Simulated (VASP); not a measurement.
Here is a VASP 6.6.1 calculation.

Contents of INCAR:

```
  PREC = Accurate
  ENCUT = 520
  EDIFF = 1E-6
  ISMEAR = 0
  SIGMA = 0.03
  LREAL = F
  LASPH = T
  NELM = 120
  ALGO = Normal
  ISIF = 2
  LWAVE = F
  LCHARG = F
  LDIPOL = T
  IDIPOL = 3
  DIPOL = 0.5 0.5 0.294
  GGA = PS
  IVDW = 13
  NBANDS = 11
  GGA_COMPAT = F
  NELMDL = -8
```

KPOINTS

```
regular mesh
0
Gamma
  18 18 1
```

The input POSCAR:

```
C
1.0
    2.4568680503      0.0000000000      0.0000000000
   -1.2284340252      2.1277101453      0.0000000000
    0.0000000000      0.0000000000     23.8000000000
C
2
Direct
    0.3333333333      0.6666666667      0.2941176471
    0.6666666667      0.3333333333      0.2941176471
```

Potentials or basis: VASP PAW PBE potentials, release 64 (C).

The run is started by

```console
$ cat potpaw_PBE.64/C/POTCAR > POTCAR
$ mpirun -np 1 vasp_std > vasp.out
```

**Question.** What does it give for the band gap on the k mesh?

**Answer.** Zero (filled and empty bands touch).

**Question.** Predict the dispersion energy per atom.

**Answer.** -0.049 eV.

The PBEsol+D4 single point behind this (2 atoms in its input) needed 62 s of wall time on one MPI rank of Intel Xeon 8481C. The host was shared with other jobs.
